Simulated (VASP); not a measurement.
Runs of VASP 6.6.1 on SiAs5. The structure is that of space group P-62m (No. 189), or close to it. The cells are those of the table. 

```csv
task,cell,k mesh,cutoff (eV),gap on the mesh (eV),pressure (GPa),largest force (eV/Å)
single point,"a = 5.832, b = 5.832, c = 5.269 Å, angles 90.0, 90.0, 120.0°, 6 atoms",3 × 3 × 4,520,none,-12.7,0.05
single point,"a = 5.088, b = 5.088, c = 5.116 Å, angles 90.0, 90.0, 120.0°, 6 atoms",6 × 6 × 4,520,none,0.0,(a)
relaxation of cell and atoms,"relaxed from a = 5.832, b = 5.832, c = 5.269 Å, angles 90.0, 90.0, 120.0°, 6 atoms",3 × 3 × 4,600,-,-0.1,0.03
single point,"a = 5.077, b = 5.077, c = 5.251 Å, angles 90.0, 90.0, 120.0°, 6 atoms",3 × 3 × 4,520,none,0.1,0.05
```

Alike in all rows: level PBE; potentials or basis VASP PAW PBE potentials, release 64 (Si, As); no spin polarisation; smearing gaussian 0.1 eV.

**Question.** Fill in the values left out.

**Answer.** (a) 0.01.

Caveats: some runs use coarse meshes; the bands computed are all filled at some k points, so no gap is given (some runs).

A k mesh can miss the band edges, and the runs leave out spin-orbit coupling on As.

A gap of «none» marks levels without a gap at the run's occupations.

Wall times with 6 atoms in the input: PBE single point (3 runs), 15 to 29 s each; PBE cell relaxation, 5.3 min. They ran on one MPI rank of AMD EPYC 9R45 (Zen 5). Launch command: `mpirun -np 1 vasp_std > vasp.out`. Each time covers all that its run computed. The hosts were shared with other jobs, which can slow a run.
